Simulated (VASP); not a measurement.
# MoN2 (R3m) in VASP: a series of runs

Runs on MoN2. Level: PBE+D3(BJ). Tasks: relaxation of cell and atoms.

All numbers are computed with VASP 6.6.1; they aren't measurements. Logs are shortened: lines on timing, memory, paths and dates and some standing lists are left out, and cuts for length are marked.

### Step 1. The cell of the first run

Symmetry: R3m, No. 160, trigonal system. Conventional cell: a = 2.854 Å, b = 2.854 Å, c = 15.938 Å, α = 90.00°, β = 90.00°, γ = 120.00°. Mo (site symmetry 3m) has 6 N at 1.98 to 2.04 Å within 2.6 Å. N (site symmetry 3m) has 3 Mo at 2.04 Å and 1 N at 2.30 Å within 2.7 Å. N (site symmetry 3m) has 3 Mo at 1.98 Å and 1 N at 2.30 Å within 2.6 Å.

### Step 2. Relaxation of cell and atoms, PBE+D3(BJ)

INCAR reads:

```
ALGO = Normal ; EDIFF = 1E-7
EDIFFG = -0.002 ; ENCUT = 520
GGA = PE ; IBRION = 2
ISIF = 3 ; ISMEAR = 0
IVDW = 12 ; LASPH = True
LCHARG = False ; LREAL = False
LWAVE = False ; NELM = 60
NSW = 80 ; PREC = Accurate
SIGMA = 1.0
```

KPOINTS reads:

```
k-points
0
Gamma
  12 12 12
```

POSCAR reads:

```
MoN2
1.0
    1.4270000000      0.8238788300      5.3126666700
   -1.4270000000      0.8238788300      5.3126666700
    0.0000000000     -1.6477576700      5.3126666700
Mo N
1 2
Direct
    1.0000000000      0.0000000000      0.0000000000
    0.2580000000      0.2580000000      0.2580000000
    0.4020000000      0.4020000000      0.4020000000
```

Potentials or basis: VASP PAW PBE potentials, release 64 (Mo_sv, N).

The run is started by

```console
$ cat potpaw_PBE.64/Mo_sv/POTCAR potpaw_PBE.64/N/POTCAR > POTCAR
$ mpirun -np 1 vasp_std > vasp.out
```

OUTCAR:

```text
EDIFF = 1E-7
   EDIFFG = -0.002
   ENCUT = 520
   GGA = PE
   IBRION = 2
   ISIF = 3
   ISMEAR = 0
   IVDW = 12
   LASPH = True
   LREAL = False
   NELM = 60
   NSW = 80
   PREC = Accurate
 IVDW          = 12

 ion  position               nearest neighbor table
   1  0.000  0.000  0.000-   3 1.98   3 1.98   3 1.98   2 2.04   2 2.04   2 2.04
   2  0.258  0.258  0.258-   1 2.04   1 2.04   1 2.04
   3  0.402  0.402  0.402-   1 1.98   1 1.98   1 1.98

  LATTYP: Found a trigonal (rhomboedric) cell.
 ALAT       =     5.5623315681
 COS(alpha) =     0.8683671773

  Lattice vectors:

 A1 = (   1.4270000000,   0.8238788300,   5.3126666700)
 A2 = (  -1.4270000000,   0.8238788300,   5.3126666700)
 A3 = (   0.0000000000,  -1.6477576700,   5.3126666700)

Analysis of symmetry for initial positions (statically):
=====================================================================
 Subroutine PRICEL returns:
 Original cell was already a primitive cell.

 Routine SETGRP: Setting up the symmetry group for a
 trigonal (rhombohedral) supercell.

 Subroutine GETGRP returns: Found  6 space group operations
 (whereof  6 operations were pure point group operations)
 out of a pool of 12 trial point group operations.

The static configuration has the point symmetry C_3v.

Analysis of symmetry for dynamics (positions and initial velocities):
=====================================================================
 Subroutine PRICEL returns:
 Original cell was already a primitive cell.

 Routine SETGRP: Setting up the symmetry group for a
 trigonal (rhombohedral) supercell.

 Subroutine GETGRP returns: Found  6 space group operations
 (whereof  6 operations were pure point group operations)
 out of a pool of 12 trial point group operations.

The dynamic configuration has the point symmetry C_3v.

 Subroutine INISYM returns: Found  6 space group operations
 (whereof  6 operations are pure point group operations),
 and found     1 'primitive' translations

----------------------------------------------------------------------------------------

                                     Primitive cell

  volume of cell :      37.4758

  direct lattice vectors                    reciprocal lattice vectors
     1.427000000  0.823878830  5.312666670     0.350385424  0.202295119  0.062743130
    -1.427000000  0.823878830  5.312666670    -0.350385424  0.202295119  0.062743130
     0.000000000 -1.647757670  5.312666670     0.000000000 -0.404590238  0.062743129

  length of vectors
     5.562331568  5.562331568  5.562331569     0.409426380  0.409426380  0.409426380

  position of ions in fractional coordinates (direct lattice)
     0.000000000  0.000000000  0.000000000
     0.258000000  0.258000000  0.258000000
     0.402000000  0.402000000  0.402000000

  ion indices of the primitive-cell ions
   primitive index   ion index
                 1           1
                 2           2
                 3           3

----------------------------------------------------------------------------------------

 KPOINTS: k-points

Automatic generation of k-mesh.
 Grid dimensions read from file:
 generate k-points for:   12   12   12

 Generating k-lattice:

  Cartesian coordinates                     Fractional coordinates (reciprocal lattice)
     0.029198785  0.016857927  0.005228594     0.083333333 -0.000000000 -0.000000000
    -0.029198785  0.016857927  0.005228594    -0.000000000  0.083333333 -0.000000000
     0.000000000 -0.033715853  0.005228594     0.000000000  0.000000000  0.083333333

  Length of vectors
     0.034118865  0.034118865  0.034118865

  Shift w.r.t. Gamma in fractional coordinates (k-lattice)
     0.000000000  0.000000000  0.000000000

 Subroutine IBZKPT returns following result:
 ===========================================

 Found    189 irreducible k-points:

 Following reciprocal coordinates:
            Coordinates               Weight
  0.000000  0.000000  0.000000      1.000000
  0.083333 -0.000000  0.000000      6.000000
  0.166667 -0.000000  0.000000      6.000000
  0.250000  0.000000  0.000000      6.000000
  0.333333 -0.000000  0.000000      6.000000
  0.416667 -0.000000  0.000000      6.000000
[... 16 lines left out ...]
  0.500000  0.166667  0.000000     12.000000
 -0.416667  0.166667 -0.000000     12.000000
 [... further k-points ...]
   k-points           NKPTS =    189   k-points in BZ     NKDIM =    189   number of bands    NBANDS=     16
   number of dos      NEDOS =    301   number of ions     NIONS =      3
   total plane-waves  NPLWV =  74088
   dimension x,y,z NGX =    42 NGY =   42 NGZ =   42
   dimension x,y,z NGXF=    84 NGYF=   84 NGZF=   84
   ions per type =               1   2
   NGX,Y,Z   is equivalent  to a cutoff of  12.55, 12.55, 12.55 a.u.
   NGXF,Y,Z  is equivalent  to a cutoff of  25.11, 25.11, 25.11 a.u.
 SYSTEM =  unknown system
   PREC   = accura    normal or accurate (medium, high low for compatibility)
   ISTART =      0    job   : 0-new  1-cont  2-samecut
   ICHARG =      2    charge: 1-file 2-atom 10-const
   ISPIN  =      1    spin polarized calculation?
   LNONCOLLINEAR =      F non collinear calculations
   LSORBIT =      F    spin-orbit coupling
   LASPH  =      T    aspherical Exc in radial PAW
   ENCUT  =  520.0 eV  38.22 Ry    6.18 a.u.  10.34 10.34 10.34*2*pi/ulx,y,z
   NELM   =     60;   NELMIN=  2; NELMDL= -5     # of ELM steps
   EDIFF  = 0.1E-06   stopping-criterion for ELM
   LREAL  =      F    real-space projection
   EDIFFG = -.2E-02   stopping-criterion for IOM
   NSW    =     80    number of steps for IOM
   IBRION =      2    ionic relax: 0-MD 1-quasi-New 2-CG
   NFREE  =      1    steps in history (QN), initial steepest desc. (CG)
   ISIF   =      3    stress and relaxation
   ISYM   =      2    0-nonsym 1-usesym 2-fastsym
   POTIM  = 0.5000    time-step for ionic-motion
   TEBEG  =    0.0;   TEEND  =   0.0 temperature during run
   PSTRESS=    0.0 pullay stress
   NELECT =      24.0000    total number of electrons
   NUPDOWN=      -1.0000    fix difference up-down
   EMIN   =  10.00;   EMAX   =-10.00  energy-range for DOS
   EFERMI =   0.00;   METHOD = LEGACY
   ISMEAR =     0;   SIGMA  =   1.00  broadening in eV -4-tet -1-fermi 0-gaus
   EFERMI_NEDOS =   21; number of points for ismear=-14 and -15
   IALGO  =     38    algorithm
   IMIX   =      4    mixing-type and parameters
     AMIX     =   0.40;   BMIX     =  1.00
     AMIX_MAG =   1.60;   BMIX_MAG =  1.00
  volume/ion in A,a.u.               =      12.49        84.30
  Fermi-wavevector in a.u.,A,eV,Ry     =   1.411112  2.666615 27.092431  1.991238
  Thomas-Fermi vector in A             =   2.532997
   LORBIT       =      0    0 simple, 1 ext, 2 COOP (PROOUT), +10 PAW based schemes
   GGA     = PE    functional components
   LHFCALC =     F    Hartree Fock is set to
   AEXX    =    0.0000 exact exchange contribution
   IVDW    =    12    specifies the selected vdW correction
   LEPSILON=     F    determine dielectric tensor
   LRPA    =     F    only Hartree local field effects (RPA)
 conjugate gradient relaxation of ions
 non-spin polarized calculation
 Gauss-broadening in eV      SIGMA  =   1.00
  energy-cutoff  :      520.00
  volume of cell :       37.48
 maximum number of plane-waves:      1023
 NGX is ok and might be reduce to    42
   NGX = 21   NGY = 21   NGZ = 21

--------------------------------------- Ionic step        1  -------------------------------------------

 number of electron      24.0000001 magnetization

 Free energy of the ion-electron system (eV)
  ---------------------------------------------------
  ext. energy  EPLUGINS =         0.00000000
  ---------------------------------------------------
  free energy    TOTEN  =       -26.58580655 eV

  energy without entropy =      -25.63617003  energy(sigma->0) =      -26.11098829

------------------------ aborting loop because EDIFF is reached ----------------------------------------

 Edisp (eV)   -0.74148

 E8    (eV) :    -0.2829

  FORCE on cell =-STRESS in cart. coord.  units (eV):
  Direction    XX          YY          ZZ          XY          YZ          ZX
  --------------------------------------------------------------------------------------
  -------------------------------------------------------------------------------------
  Total       5.18162     5.18162     0.35618     0.00000    -0.00000     0.00000
  in kB     221.52597   221.52597    15.22762     0.00000    -0.00000     0.00000
  external pressure =      152.76 kB  Pullay stress =        0.00 kB
[... 100 lines left out ...]
  FREE ENERGIE OF THE ION-ELECTRON SYSTEM (eV)
  ---------------------------------------------------
  free  energy   TOTEN  =       -27.5015643825 eV

  energy  without entropy=      -26.5330712678  energy(sigma->0) =      -27.01731783

[... ionic steps 4 to 25 ...]

--------------------------------------- Ionic step       26  -------------------------------------------

 number of electron      24.0000000 magnetization

------------------------ aborting loop because EDIFF is reached ----------------------------------------

 Edisp (eV)   -0.82271

 E8    (eV) :    -0.3171
[... 71 lines left out ...]
  energy  without entropy=      -26.7424110912  energy(sigma->0) =      -27.19133110

--------------------------------------- Ionic step       28  -------------------------------------------

 number of electron      24.0000000 magnetization

 Free energy of the ion-electron system (eV)
  ---------------------------------------------------
  ext. energy  EPLUGINS =         0.00000000
  ---------------------------------------------------
  free energy    TOTEN  =       -26.81747483 eV

  energy without entropy =      -25.91954618  energy(sigma->0) =      -26.36851050

 E-fermi :   6.8374     XC(G=0): -11.7040

 val. band max:        6.8373431977   @ k =  -0.3333  -0.3333   0.2500
 cond. band min:       6.8389647334   @ k =  -0.4167   0.3333   0.0833
 fundamental gap:      0.0016215357
 Fermi energy:         6.8373892009

 k-point     1 :       0.0000    0.0000    0.0000
  band No.  band energies     occupation
      1     -54.7625      2.00000
      2     -28.8711      2.00000
      3     -28.5653      2.00000
      4     -28.5653      2.00000
      5      -9.3017      2.00000
      6      -5.4882      2.00000
[... 8 lines left out ...]
     15      10.3817      0.00000
     16      11.4427      0.00000
[... 420 lines left out ...]
  band No.  band energies     occupation
      1     -54.6601      2.00000
      2     -29.3148      2.00000
      3     -28.8677      2.00000
      4     -28.7019      2.00000
      5      -7.5154      2.00000
      6      -6.5063      2.00000
[... 8 lines left out ...]
     15      10.9982      0.00000
     16      12.0628      0.00000

 [... further k-points ...]

------------------------ aborting loop because EDIFF is reached ----------------------------------------

 Edisp (eV)   -0.82278

 E8    (eV) :    -0.3171

  FORCE on cell =-STRESS in cart. coord.  units (eV):
  Direction    XX          YY          ZZ          XY          YZ          ZX
  --------------------------------------------------------------------------------------
  -------------------------------------------------------------------------------------
  Total      -0.00001    -0.00001    -0.00039     0.00000     0.00000     0.00000
  in kB      -0.00037    -0.00037    -0.01797     0.00000     0.00000     0.00000
  external pressure =       -0.01 kB  Pullay stress =        0.00 kB
[... 18 lines left out ...]
  FREE ENERGIE OF THE ION-ELECTRON SYSTEM (eV)
  ---------------------------------------------------
  free  energy   TOTEN  =       -27.6402517902 eV

  energy  without entropy=      -26.7423231408  energy(sigma->0) =      -27.19128747

 reached required accuracy - stopping structural energy minimisation
```

It took 62 min on 1 thread of AMD EPYC 9R45 (Zen 5), shared host; peak memory 0.36 GiB.

Results:

```yaml
Free_energy: -27.6403 eV
Relaxed_volume: 11.47 Å³/atom
Relaxed_cell: a = 4.816 Å, b = 4.816 Å, c = 4.816 Å, α = 35.94°, β = 35.94°, γ = 35.94°
Space_group_after_relaxing_to_0.1_Å: R3m (No. 160)
Energy_gained_by_relaxing: 104.3 meV/atom
Ionic_steps: 28
Pressure_after_relaxing: 0.0 GPa
Band_gap_on_the_k_mesh: zero (bands 12 and 13 overlap by 1.91 eV)
Dispersion_energy_per_atom: -0.274 eV
```

The path:
| step | energy change (eV) | largest force (eV/Å) | pressure (GPa) | volume (Å³) |
| --- | --- | --- | --- | --- |
| 1 | 0.0000 | 1.2030 | 15.28 | 37.48 |
| 2 | 0.2350 | 2.2673 | -22.96 | 44.23 |
| 3 | -0.1743 | 0.8582 | -3.46 | 39.97 |
| 4 | -0.1745 | 0.8339 | -2.96 | 39.89 |
| 5 | -0.2231 | 0.4897 | 0.36 | 39.49 |
| 6 | -0.2250 | 0.2753 | -0.23 | 39.56 |
| 7 | -0.2310 | 0.1975 | -1.13 | 39.44 |
| 8 | -0.2408 | 0.1497 | -3.68 | 39.06 |
| 9 | -0.2429 | 0.1591 | -3.53 | 38.96 |
| 10 | -0.2488 | 0.2260 | -3.06 | 38.65 |
| 11 | -0.2593 | 0.3625 | -2.07 | 38.04 |
| 12 | -0.2743 | 0.6413 | 0.24 | 36.82 |
| 13 | -0.2669 | 1.1886 | 6.46 | 34.39 |
| 14 | -0.2767 | 0.9287 | 3.04 | 35.69 |
| 15 | -0.2807 | 0.8978 | 2.98 | 35.48 |
| 16 | -0.2900 | 0.8040 | 2.92 | 34.87 |
| 17 | -0.2939 | 0.5953 | 3.36 | 33.64 |
| 18 | -0.2948 | 0.6525 | 3.23 | 33.92 |
| 19 | -0.3006 | 0.5092 | 1.82 | 34.12 |
| 20 | -0.3067 | 0.2101 | -1.61 | 34.61 |
| 21 | -0.3089 | 0.1702 | -1.32 | 34.58 |
| 22 | -0.3127 | 0.0385 | -0.45 | 34.47 |
| 23 | -0.3129 | 0.0179 | -0.12 | 34.43 |
| 24 | -0.3129 | 0.0140 | -0.15 | 34.44 |
| 25 | -0.3130 | 0.0044 | -0.02 | 34.42 |
| 26 | -0.3130 | 0.0051 | 0.00 | 34.42 |
| 27 | -0.3130 | 0.0032 | 0.00 | 34.42 |
| 28 | -0.3130 | 0.0015 | 0.00 | 34.42 |

Final structure:
```
Mo N
1.0
     1.48592    0.85790    4.49995
    -1.48592    0.85790    4.49995
     0.00000   -1.71580    4.49995
Mo N
1 2
Direct
  0.99803 0.99803 0.99803
  0.24873 0.24873 0.24873
  0.41324 0.41324 0.41324
```

Levels at points of the mesh, in eV from the Fermi level:
```csv
k point,band 8,band 9,band 10,band 11,band 12,band 13,band 14,band 15,band 16
"(0.00, 0.00, 0.00)",-4.75,-4.75,-2.73,-2.73,1.51,2.01,3.54,3.54,4.61
"(0.50, 0.00, 0.00)",-4.44,-4.39,-3.52,-1.77,0.13,0.46,2.69,2.98,5.50
"(0.50, 0.50, 0.00)",-4.19,-4.14,-3.43,-2.10,-0.48,0.25,2.73,2.84,5.12
"(0.50, 0.50, 0.50)",-4.81,-4.81,-2.61,-2.61,-1.27,2.60,3.67,3.67,4.38
```

Caveat: so wide a smearing shifts energies and pressures.

(Part 1 of 2 ends here.)
